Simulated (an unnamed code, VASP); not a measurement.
# MgO in VASP and in the unnamed code

```xyz
4
Lattice="2.1022 2.1022 0.0000 -2.1022 2.1022 0.0000 0.0000 0.0000 4.2044" Properties=species:S:1:pos:R:3 pbc="T T T"
Mg    0.0000    0.0000    0.0000
Mg    0.0000    2.1022    2.1022
O     0.0000    2.1022    0.0000
O     0.0000    0.0000    2.1022
```

Alike in both runs: task single point; functional r2SCAN; k mesh 8 × 8 × 6; occupations gaussian, width 0.02 eV; no spin polarisation.

|  | VASP | unnamed code |
| --- | --- | --- |
| version | VASP 6.6.1 | unnamed code |
| potentials or method | VASP PAW PBE potentials, release 64 (Mg_sv, O) | scalar-relativistic, plane waves, PAW |
| plane-wave cutoff (eV) | 920 | 500 |
| valence electrons in the cell | 32 | 32 |

```csv
,VASP,unnamed code,unnamed code less VASP
gap on the k mesh at the Fermi level (eV),5.70,5.68,-0.014
least direct gap on the mesh (eV),5.70,5.68,-0.014
```

VASP's potentials were made for PBE, not for r2SCAN.

Run times:

- unnamed code: 7.1 s of wall time on 1 thread of an Arm Neoverse V1, started by `dft run input.yaml --threads 1 --pin off --max-ram 2560MiB --backend cpu --events-out ev --progress --plain --runs-dir out`.

Each run was timed once on a host shared with other jobs, which can slow it. A run may also have computed things that aren't shown. The unnamed code was a development build. These times show the scale of the cost.
